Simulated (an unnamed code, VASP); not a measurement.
**Two plane-wave programs on C**

INCAR

```
SYSTEM = C
  PREC = Accurate
  ENCUT = 520
  EDIFF = 1E-7
  ISMEAR = 0
  SIGMA = 0.05
  LREAL = .False.
  LASPH = .True.
  NELM = 60
  ALGO = Normal
  ISIF = 2
  LWAVE = .False.
  LCHARG = .False.
  GGA = CA
  NBANDS = 11
```

File KPOINTS:

```
Automatic mesh
0
Gamma
  12 12 12
  0 0 0
```

Contents of POSCAR:

```
C
1.0
    0.0000000000      2.0769870879      1.6730671760
    1.5472560559      0.0000000000      1.6730671760
    1.5472560559      2.0769870879      0.0000000000
C
2
Direct
    0.5000000000      0.5000000000      0.5000000000
    0.7500000000      0.7500000000      0.7500000000
```

Input for the unnamed code:

```yaml
crystal:
  lattice:
    - [0.0, 2.0769870879, 1.673067176]
    - [1.5472560559, 0.0, 1.673067176]
    - [1.5472560559, 2.0769870879, 0.0]
  atoms:
    - { symbol: C, position: [0.5, 0.5, 0.5] }
    - { symbol: C, position: [0.75, 0.75, 0.75] }
basis:
  ecutwfc: 520.0
kpoints:
  mp_grid: { grid: [12, 12, 12] }
hamiltonian:
  xc: lda
  pseudopotentials: { kind: paw, paw: { folder: soft_1 } }
scf:
  occupations: { method: gaussian, width: 0.05 }
output:
  forces: true
  stress: true
  eigenvalues: true
```

Change from the starting cell: strain +e along x and -e along y -0.1500, strain +e along z and -e/2 along x and y -0.0525.

Alike in both runs: task single point; functional LDA; k mesh 12 × 12 × 12; occupations gaussian, width 0.05 eV; no spin polarisation.

|  | VASP | unnamed code |
| --- | --- | --- |
| version | VASP 6.6.1 | unnamed code |
| potentials or method | VASP PAW LDA potentials, release 64 (C), cutoff 520 eV | scalar-relativistic, plane waves, PAW |
| valence electrons in the cell | 8 | 8 |

|  | VASP | unnamed code | unnamed code less VASP |
| --- | --- | --- | --- |
| gap on the k mesh at the Fermi level (eV) | none | none | - |
| pressure (GPa) | 15.3 | 13.7 | -1.65 |
| traceless stress, the component that is largest in VASP (GPa) | -200.87 | -201.15 | -0.273 |

LDA's correlation is that of Perdew and Zunger in VASP and of Perdew and Wang (1992) in the unnamed code. A gap of «none» marks a metal or a gap that the smearing closes.

Run times:

- unnamed code: 1.9 s of wall time on 1 thread of an Arm Neoverse V2, started by `dft run input.yaml --threads 1 --pin off --max-ram 2048MiB --backend cpu --events-out ev --progress --plain --runs-dir out`.

Each time is that of a single run on a shared host, so it is rough. A run may also have computed things that aren't shown. The unnamed code was a development build.
